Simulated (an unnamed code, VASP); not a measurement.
One calculation of GaN, two programs

The input INCAR:

```
PREC     = Accurate       # precision mode
ENCUT    = 520            # plane-wave cutoff, eV
EDIFF    = 1E-6           # SCF threshold, eV
ISMEAR   = 0              # smearing method
SIGMA    = 0.05           # smearing width, eV
LREAL    = F              # projectors in reciprocal space
LASPH    = T              # aspherical terms in the spheres
NELM     = 80             # most SCF steps
ALGO     = Normal         # electronic algorithm
ISIF     = 2              # what is computed and relaxed
LWAVE    = F              # write WAVECAR
LCHARG   = F              # write CHGCAR
GGA      = PE             # functional
NBANDS   = 46             # bands
```

Contents of KPOINTS:

```
regular mesh
0
Gamma
  10 10 3
```

File POSCAR:

```
GaN
1.0
   -3.2184289111      0.0000000000      0.0000000000
   -1.6092144555     -2.7872411973      0.0000000000
    0.0000000000      0.0000000000     11.2360608832
Ga N
4 4
Direct
    0.3333333333      0.3333333333      0.1454152339
    0.3333333333      0.3333333333      0.6120405482
    0.6666666667      0.6666666667      0.8453532054
    0.6666666667      0.6666666667      0.3787278911
    0.3333333333      0.3333333333      0.7878353948
    0.3333333333      0.3333333333      0.3212100804
    0.6666666667      0.6666666667      0.0878974233
    0.6666666667      0.6666666667      0.5545227376
```

Input for the unnamed code:

```yaml
crystal:
  lattice:
    - [-3.2184289111, 0.0, 0.0]
    - [-1.6092144555, -2.7872411973, 0.0]
    - [0.0, 0.0, 11.2360608832]
  atoms:
    - { symbol: Ga, position: [0.3333333333, 0.3333333333, 0.1454152339] }
    - { symbol: Ga, position: [0.3333333333, 0.3333333333, 0.6120405482] }
    - { symbol: Ga, position: [0.6666666667, 0.6666666667, 0.8453532054] }
    - { symbol: Ga, position: [0.6666666667, 0.6666666667, 0.3787278911] }
    - { symbol: "N", position: [0.3333333333, 0.3333333333, 0.7878353948] }
    - { symbol: "N", position: [0.3333333333, 0.3333333333, 0.3212100804] }
    - { symbol: "N", position: [0.6666666667, 0.6666666667, 0.0878974233] }
    - { symbol: "N", position: [0.6666666667, 0.6666666667, 0.5545227376] }
basis:
  ecutwfc: 420
kpoints:
  mp_grid: { grid: [10, 10, 3] }
hamiltonian:
  xc: pbe
scf:
  occupations: { method: gaussian, width: 0.05 }
output:
  forces: true
  stress: true
  eigenvalues: true
```

Alike in both runs: task single point; functional PBE; k mesh 10 × 10 × 3; occupations gaussian, width 0.05 eV; no spin polarisation.

|  | VASP | unnamed code |
| --- | --- | --- |
| version | VASP 6.6.1 | unnamed code |
| potentials or method | VASP PAW PBE potentials, release 64 (Ga_d, N), cutoff 520 eV | scalar-relativistic, plane waves, PAW |
| valence electrons in the cell | 72 | 72 |

```csv
,VASP,unnamed code,unnamed code less VASP
gap on the k mesh at the Fermi level (eV),none,none,-
pressure (GPa),-3.1,-3.2,-0.14
"traceless stress, the component that is largest in VASP (GPa)",-4.82,-4.74,+0.075
rms of the force components (eV/Å),0.583,0.581,-0.0020
```

Atom by atom the forces differ by 0.005 eV/Å (rms over components). A gap of «none» marks a metal or a gap that the smearing closes. With one functional, cell and mesh, what is left measures potentials, basis and numerics.

Time and hardware:

- unnamed code: 7.9 s of wall time on 2 threads of an Arm Neoverse V1, started by `dft run input.yaml --threads 2 --pin off --max-ram 5120MiB --backend cpu --events-out ev --progress --plain --runs-dir out`.

Each run was timed once on a host shared with other jobs, which can slow it. A time includes anything else that the run computed. The unnamed code was a development build. These times show the scale of the cost.
